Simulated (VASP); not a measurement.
Wanted: the native input for a VASP 6.6.1 run.

- Task: single point
- Functional: r2SCAN
- Potentials or basis: VASP PAW PBE potentials, release 64 (B, N)
- Cutoff: 660 eV
- k mesh: 6 × 6 × 6
- Occupations: fermi-dirac, width 0.02 eV
- Spin: no spin polarisation
- Dipole correction: no
- Further INCAR settings: ALGO = Normal; EDIFF = 1e-06; NBANDS = 11

Crystal: BN (zinc blende type).

```xyz
2
Lattice="0.0000 1.8150 1.8150 1.8150 0.0000 1.8150 1.8150 1.8150 0.0000" Properties=species:S:1:pos:R:3 pbc="T T T"
B     0.0000    0.0000    0.0000
N     0.9075    0.9075    0.9075
```

These files were run (other wordings do the same):

POSCAR

```
BN
1.0
    0.0000000000      1.8150000000      1.8150000000
    1.8150000000      0.0000000000      1.8150000000
    1.8150000000      1.8150000000      0.0000000000
B N
1 1
Direct
    0.0000000000      0.0000000000      0.0000000000
    0.2500000000      0.2500000000      0.2500000000
```

INCAR.step1

```
PREC = Accurate
ENCUT = 660
ISMEAR = -1
SIGMA = 0.02
LREAL = F
LASPH = T
NELM = 120
NBANDS = 11
GGA = PE
ALGO = Normal
EDIFF = 1E-5
LWAVE = T
LCHARG = F
GGA_COMPAT = F
```

INCAR.step2

```
PREC = Accurate
ENCUT = 660
EDIFF = 1E-6
ISMEAR = -1
SIGMA = 0.02
LREAL = F
LASPH = T
NELM = 120
ALGO = Normal
ISIF = 2
LWAVE = F
LCHARG = T
METAGGA = R2SCAN
LMIXTAU = T
LELF = T
LVHAR = T
NBANDS = 11
ISTART = 1
GGA_COMPAT = F
```

KPOINTS

```
regular mesh
0
Gamma
  6 6 6
```

Potentials or basis: VASP PAW PBE potentials, release 64 (B, N).

Launch:

```console
$ cat potpaw_PBE.64/B/POTCAR potpaw_PBE.64/N/POTCAR > POTCAR
$ cp INCAR.step1 INCAR
$ mpirun -np 1 vasp_std > vasp.out
$ cp INCAR.step2 INCAR
$ mpirun -np 1 vasp_std > vasp.out
```

It gave:

```yaml
Pressure: -5.2 GPa
Band_gap_on_the_k_mesh: 4.96 eV (least direct gap 9.46 eV)
```

Caveat: the k points lie up to 0.50 Å⁻¹ apart; the PAW data sets were made with another functional, which shifts forces and pressure a little.

It took 14 s on 1 thread of Intel Xeon 8481C, on a shared host, peak memory 0.13 GiB.
